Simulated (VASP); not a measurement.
# Pd (C2/m) in VASP: single point with PBEsol

Aim: the single point of Pd with PBEsol.

Program: VASP 6.6.1. These are calculated values, not measurements. Logs are shortened: lines on timing, memory, paths and dates and some standing lists are left out, and cuts for length are marked.

### 1 The cell of the first run

It takes space group C2/m (No. 12, monoclinic). Conventional cell: a = 2.845 Å, b = 4.304 Å, c = 2.474 Å, α = 90.00°, β = 115.40°, γ = 90.00°. Pd (site symmetry 2/m) has 14 Pd at 2.47 to 3.12 Å within 3.3 Å.

### 2 Single point, PBEsol (strained)

Contents of INCAR:

```
PREC = Accurate
ENCUT = 520
EDIFF = 1E-7
ISMEAR = 0
SIGMA = 0.1
LREAL = F
LASPH = T
NELM = 80
ALGO = Fast
ISIF = 2
LWAVE = F
LCHARG = F
GGA = PS
NBANDS = 11
```

Contents of KPOINTS:

```
Automatic mesh
0
Gamma
  18 18 18
```

Contents of POSCAR:

```
Pd
1.0
   -1.4174113215      1.6070755785      1.4365145357
    1.5879723644     -1.6813186874      1.6813186874
    1.2468502786      1.5107576445     -1.5107576445
Pd
1
Direct
    0.0000000000      0.0000000000      0.0000000000
```

Potentials or basis: VASP PAW PBE potentials, release 64 (Pd).

Run with:

```bash
$ cat potpaw_PBE.64/Pd/POTCAR > POTCAR
$ mpirun -np 1 vasp_std > vasp.out
```

OUTCAR:

```text
PREC = Accurate
   ENCUT = 520
   EDIFF = 1E-7
   ISMEAR = 0
   LREAL = F
   LASPH = T
   NELM = 80
   ISIF = 2
   GGA = PS

 ion  position               nearest neighbor table
   1  0.000  0.000  0.000-

  LATTYP: Found a base centered monoclinic cell.
 ALAT       =     2.8450661778
 B/A-ratio  =     1.5128950080
 C/A-ratio  =     0.8694858274
 COS(beta)  =    -0.4289941139

  Lattice vectors:

 A1 = (  -1.4174113215,  -1.4365145356,  -1.6070755786)
 A2 = (  -1.4174113215,   1.6070755785,   1.4365145357)
 A3 = (   1.2468502786,   1.5107576445,  -1.5107576445)

Analysis of symmetry for initial positions (statically):
=====================================================================
 Subroutine PRICEL returns:
 Original cell was already a primitive cell.

 Routine SETGRP: Setting up the symmetry group for a
 base centered monoclinic supercell.

 Subroutine GETGRP returns: Found  4 space group operations
 (whereof  4 operations were pure point group operations)
 out of a pool of  4 trial point group operations.

The static configuration has the point symmetry C_2h.

Analysis of symmetry for dynamics (positions and initial velocities):
=====================================================================
 Subroutine PRICEL returns:
 Original cell was already a primitive cell.

 Routine SETGRP: Setting up the symmetry group for a
 base centered monoclinic supercell.

 Subroutine GETGRP returns: Found  4 space group operations
 (whereof  4 operations were pure point group operations)
 out of a pool of  4 trial point group operations.

The dynamic configuration has the point symmetry C_2h.

 Subroutine INISYM returns: Found  4 space group operations
 (whereof  4 operations are pure point group operations),
 and found     1 'primitive' translations

----------------------------------------------------------------------------------------

                                     Primitive cell

  volume of cell :      13.6821

  direct lattice vectors                    reciprocal lattice vectors
    -1.417411321  1.607075578  1.436514536     0.000000000  0.328559353  0.328559353
     1.587972364 -1.681318687  1.681318687     0.336067900  0.025598811  0.302960542
     1.246850279  1.510757644 -1.510757644     0.374009189  0.340901831 -0.012342477

  length of vectors
     2.579790840  2.859251875  2.473744720     0.464653094  0.453190934  0.506210696

  position of ions in fractional coordinates (direct lattice)
     0.000000000  0.000000000  0.000000000

  ion indices of the primitive-cell ions
   primitive index   ion index
                 1           1

----------------------------------------------------------------------------------------

 KPOINTS: Automatic mesh

Automatic generation of k-mesh.
 Grid dimensions read from file:
 generate k-points for:   18   18   18

 Generating k-lattice:

  Cartesian coordinates                     Fractional coordinates (reciprocal lattice)
     0.000000000  0.018253297  0.018253297     0.055555556  0.000000000  0.000000000
     0.018670439  0.001422156  0.016831141     0.000000000  0.055555556  0.000000000
     0.020778288  0.018938991 -0.000685693    -0.000000000  0.000000000  0.055555556

  Length of vectors
     0.025814061  0.025177274  0.028122816

  Shift w.r.t. Gamma in fractional coordinates (k-lattice)
     0.000000000  0.000000000  0.000000000

 Subroutine IBZKPT returns following result:
 ===========================================

 Found   1550 irreducible k-points:

 Following reciprocal coordinates:
            Coordinates               Weight
  0.000000  0.000000  0.000000      1.000000
  0.055556  0.000000  0.000000      2.000000
  0.111111  0.000000  0.000000      2.000000
  0.166667  0.000000  0.000000      2.000000
  0.222222  0.000000  0.000000      2.000000
  0.277778  0.000000  0.000000      2.000000
[... 16 lines left out ...]
  0.166667  0.111111  0.000000      4.000000
  0.222222  0.111111  0.000000      4.000000
 [... further k-points ...]
   k-points           NKPTS =   1550   k-points in BZ     NKDIM =   1550   number of bands    NBANDS=     11
   number of dos      NEDOS =    301   number of ions     NIONS =      1
   total plane-waves  NPLWV =   8640
   dimension x,y,z NGX =    20 NGY =   24 NGZ =   18
   dimension x,y,z NGXF=    40 NGYF=   48 NGZF=   36
   ions per type =               1
   NGX,Y,Z   is equivalent  to a cutoff of  12.89, 13.95, 12.10 a.u.
   NGXF,Y,Z  is equivalent  to a cutoff of  25.78, 27.91, 24.19 a.u.
 SYSTEM =  unknown system
   PREC   = accura    normal or accurate (medium, high low for compatibility)
   ISTART =      0    job   : 0-new  1-cont  2-samecut
   ICHARG =      2    charge: 1-file 2-atom 10-const
   ISPIN  =      1    spin polarized calculation?
   LNONCOLLINEAR =      F non collinear calculations
   LSORBIT =      F    spin-orbit coupling
   LASPH  =      T    aspherical Exc in radial PAW
   ENCUT  =  520.0 eV  38.22 Ry    6.18 a.u.   4.80  5.32  4.60*2*pi/ulx,y,z
   NELM   =     80;   NELMIN=  2; NELMDL= -5     # of ELM steps
   EDIFF  = 0.1E-06   stopping-criterion for ELM
   LREAL  =      F    real-space projection
   EDIFFG = 0.1E-05   stopping-criterion for IOM
   NSW    =      0    number of steps for IOM
   IBRION =     -1    ionic relax: 0-MD 1-quasi-New 2-CG
   NFREE  =      0    steps in history (QN), initial steepest desc. (CG)
   ISIF   =      2    stress and relaxation
   ISYM   =      2    0-nonsym 1-usesym 2-fastsym
   POTIM  = 0.5000    time-step for ionic-motion
   TEBEG  =    0.0;   TEEND  =   0.0 temperature during run
   PSTRESS=    0.0 pullay stress
   NELECT =      10.0000    total number of electrons
   NUPDOWN=      -1.0000    fix difference up-down
   EMIN   =  10.00;   EMAX   =-10.00  energy-range for DOS
   EFERMI =   0.00;   METHOD = LEGACY
   ISMEAR =     0;   SIGMA  =   0.10  broadening in eV -4-tet -1-fermi 0-gaus
   EFERMI_NEDOS =   21; number of points for ismear=-14 and -15
   IALGO  =     68    algorithm
   IMIX   =      4    mixing-type and parameters
     AMIX     =   0.40;   BMIX     =  1.00
     AMIX_MAG =   1.60;   BMIX_MAG =  1.00
  volume/ion in A,a.u.               =      13.68        92.33
  Fermi-wavevector in a.u.,A,eV,Ry     =   1.474654  2.786692 29.587297  2.174605
  Thomas-Fermi vector in A             =   2.589399
   LORBIT       =      0    0 simple, 1 ext, 2 COOP (PROOUT), +10 PAW based schemes
   GGA     = PS    functional components
   LHFCALC =     F    Hartree Fock is set to
   AEXX    =    0.0000 exact exchange contribution
   IVDW    =     0    specifies the selected vdW correction
   LEPSILON=     F    determine dielectric tensor
   LRPA    =     F    only Hartree local field effects (RPA)
 non-spin polarized calculation
 RMM-DIIS sequential band-by-band and
 Gauss-broadening in eV      SIGMA  =   0.10
  energy-cutoff  :      520.00
  volume of cell :       13.68
 maximum number of plane-waves:       388
   NGX =  9   NGY = 11   NGZ =  9

 number of electron      10.0000001 magnetization

 Free energy of the ion-electron system (eV)
  ---------------------------------------------------
  ext. energy  EPLUGINS =         0.00000000
  ---------------------------------------------------
  free energy    TOTEN  =        -5.73286355 eV

  energy without entropy =       -5.72710975  energy(sigma->0) =       -5.72998665

 E-fermi :  10.9198     XC(G=0): -13.8287

 val. band max:       10.9194874589   @ k =   0.4444  -0.3889   0.3333
 cond. band min:      10.9200824370   @ k =   0.5000   0.2778   0.2778
 fundamental gap:      0.0005949782
 Fermi energy:        10.9198276017

 k-point     1 :       0.0000    0.0000    0.0000
  band No.  band energies     occupation
      1       3.1363      2.00000
      2       6.3692      2.00000
      3       7.4376      2.00000
      4       8.6050      2.00000
      5       9.6759      2.00000
      6      10.5203      2.00000
      7      29.2350      0.00000
      8      29.4853      0.00000
      9      32.7664      0.00000
     10      38.2975      0.00000
     11      39.1242      0.00000

 k-point     2 :       0.0556    0.0000    0.0000
  band No.  band energies     occupation
      1       3.2617      2.00000
      2       6.3942      2.00000
      3       7.5344      2.00000
      4       8.5290      2.00000
      5       9.6371      2.00000
      6      10.4951      2.00000
      7      29.3677      0.00000
      8      29.5620      0.00000
      9      32.6710      0.00000
     10      36.9907      0.00000
     11      37.2513      0.00000

 k-point     3 :       0.1111    0.0000    0.0000
  band No.  band energies     occupation
      1       3.6217      2.00000
      2       6.4708      2.00000
      3       7.8191      2.00000
      4       8.3123      2.00000
      5       9.5465      2.00000
      6      10.4253      2.00000
      7      29.6021      0.00000
      8      29.6985      0.00000
      9      32.3513      0.00000
     10      35.7968      0.00000
     11      38.3448      0.00000

 k-point     4 :       0.1667    0.0000    0.0000
  band No.  band energies     occupation
      1       4.1558      2.00000
      2       6.6080      2.00000
      3       8.0100      2.00000
      4       8.2736      2.00000
      5       9.4549      2.00000
      6      10.3263      2.00000
      7      29.2307      0.00000
      8      29.5987      0.00000
      9      32.2023      0.00000
     10      35.0282      0.00000
     11      38.1450      0.00000
[... 239 lines left out ...]
 k-point    22 :       0.1111    0.1111    0.0000
  band No.  band energies     occupation
      1       4.4295      2.00000
      2       6.4897      2.00000
      3       7.5519      2.00000
      4       8.9055      2.00000
      5       9.6055      2.00000
      6      10.3168      2.00000
      7      28.4891      0.00000
      8      29.8383      0.00000
      9      31.1691      0.00000
     10      36.5121      0.00000
     11      37.3197      0.00000

 k-point    23 :       0.1667    0.1111    0.0000
  band No.  band energies     occupation
      1       4.9729      2.00000
      2       6.7107      2.00000
      3       7.3216      2.00000
      4       9.4809      2.00000
      5       9.5727      2.00000
      6      10.2314      2.00000
      7      27.7063      0.00000
      8      28.0089      0.00000
      9      32.0233      0.00000
     10      35.9530      0.00000
     11      37.3822      0.00000

 k-point    24 :       0.2222    0.1111    0.0000
  band No.  band energies     occupation
      1       5.3338      2.00000
      2       6.8617      2.00000
      3       7.3977      2.00000
      4       9.5369      2.00000
      5      10.1297      2.00000
      6      10.3530      2.00000
      7      25.7816      0.00000
      8      26.9250      0.00000
      9      32.8271      0.00000
     10      35.0297      0.00000
     11      38.0058      0.00000

 [... further k-points ...]

------------------------ aborting loop because EDIFF is reached ----------------------------------------

  FORCE on cell =-STRESS in cart. coord.  units (eV):
  Direction    XX          YY          ZZ          XY          YZ          ZX
  --------------------------------------------------------------------------------------
  -------------------------------------------------------------------------------------
  Total        1.5012019      1.9973513      1.9973513      1.1134036     -0.0501071     -1.1134037
  in kB      175.7906393    233.8897050    233.8897050    130.3794898     -5.8675370   -130.3795053
  external PRESSURE =     214.5233498 kB  Pullay stress =       0.0000000 kB

 VOLUME and BASIS-vectors are now :
 -----------------------------------------------------------------------------
  energy-cutoff  :      520.00
  volume of cell :       13.68
      direct lattice vectors                 reciprocal lattice vectors
    -1.417411321  1.607075578  1.436514536     0.000000000  0.328559353  0.328559353
     1.587972364 -1.681318687  1.681318687     0.336067900  0.025598811  0.302960542
     1.246850279  1.510757644 -1.510757644     0.374009189  0.340901831 -0.012342477

 POSITION                                       TOTAL-FORCE (eV/Angst)
 -----------------------------------------------------------------------------------
      0.00000      0.00000      0.00000        -0.000000      0.000000     -0.000000
 -----------------------------------------------------------------------------------
    total drift:                               -0.000000      0.000000     -0.000000

  FREE ENERGIE OF THE ION-ELECTRON SYSTEM (eV)
  ---------------------------------------------------
  free  energy   TOTEN  =        -5.7328635512 eV

  energy  without entropy=       -5.7271097548  energy(sigma->0) =       -5.72998665
```

Run time: 91 s. Hardware: 1 thread of Intel Xeon 6975P-C (Granite Rapids), shared host; peak memory 0.34 GiB.

What came out:

```yaml
Free_energy: -5.7329 eV
Pressure: 21.5 GPa
Band_gap_on_the_k_mesh: zero (bands 5 and 6 overlap by 2.47 eV)
```

Caveat: the cell differs from its parent crystal (strained); the stress differs along the axes, from 18 to 23 GPa; the PAW data sets were made with another functional, which shifts forces and pressure a little.
